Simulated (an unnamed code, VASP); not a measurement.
# I in VASP and in the unnamed code

File INCAR:

```
PREC = Accurate
ENCUT = 500
EDIFF = 1E-6
ISMEAR = 0
SIGMA = 0.1
LREAL = F
LASPH = T
NELM = 120
ALGO = Normal
ISIF = 2
LWAVE = F
LCHARG = F
GGA = PS
NBANDS = 22
GGA_COMPAT = F
```

File KPOINTS:

```
Automatic mesh
0
Gamma
  6 6 2
```

The input POSCAR:

```
I
1.0
    4.0947195217      0.0000000000      0.0000000000
   -2.0473597608      3.5461311272      0.0000000000
    0.0000000000      0.0000000000     13.2062786440
I
4
Direct
    0.0000000000      0.0000000000      0.0000000000
    0.0000000000      0.0000000000      0.5000000000
    0.3333333333      0.6666666667      0.7500000000
    0.6666666667      0.3333333333      0.2500000000
```

Input for the unnamed code:

```yaml
crystal:
  lattice:
    - [4.0947195217, 0.0, 0.0]
    - [-2.0473597608, 3.5461311272, 0.0]
    - [0.0, 0.0, 13.206278644]
  atoms:
    - { symbol: I, position: [0.0, 0.0, 0.0] }
    - { symbol: I, position: [0.0, 0.0, 0.5] }
    - { symbol: I, position: [0.3333333333, 0.6666666667, 0.75] }
    - { symbol: I, position: [0.6666666667, 0.3333333333, 0.25] }
basis:
  ecutwfc: 420
kpoints:
  mp_grid: { grid: [6, 6, 2] }
hamiltonian:
  xc: pbesol
scf:
  occupations: { method: gaussian, width: 0.1 }
  lower_state_search: "off"
output:
  forces: true
  stress: true
  eigenvalues: true
```

Alike in both runs: task single point; functional PBEsol; k mesh 6 × 6 × 2; occupations gaussian, width 0.1 eV; no spin polarisation.

|  | VASP | unnamed code |
| --- | --- | --- |
| version | VASP 6.6.1 | unnamed code |
| potentials or method | VASP PAW PBE potentials, release 64 (I) | scalar-relativistic, plane waves, PAW |
| plane-wave cutoff (eV) | 500 | 420 |
| valence electrons in the cell | 28 | 68 |

|  | VASP | unnamed code | unnamed code less VASP |
| --- | --- | --- | --- |
| gap on the k mesh at the Fermi level (eV) | none | none | - |
| pressure (GPa) | -4.3 | -4.3 | 0.00 |
| traceless stress, the component that is largest in VASP (GPa) | -0.20 | -0.20 | +0.002 |

VASP's potentials were made for PBE, not for PBEsol. A gap of «none» marks a metal or a gap that the smearing closes. The functional is the same, so the differences come from potentials, cutoffs and numerics. VASP's potentials hold 28 valence electrons a cell and the unnamed code's 68, so a difference there can come from the potentials and not from the codes.

Spin-orbit coupling is off throughout.
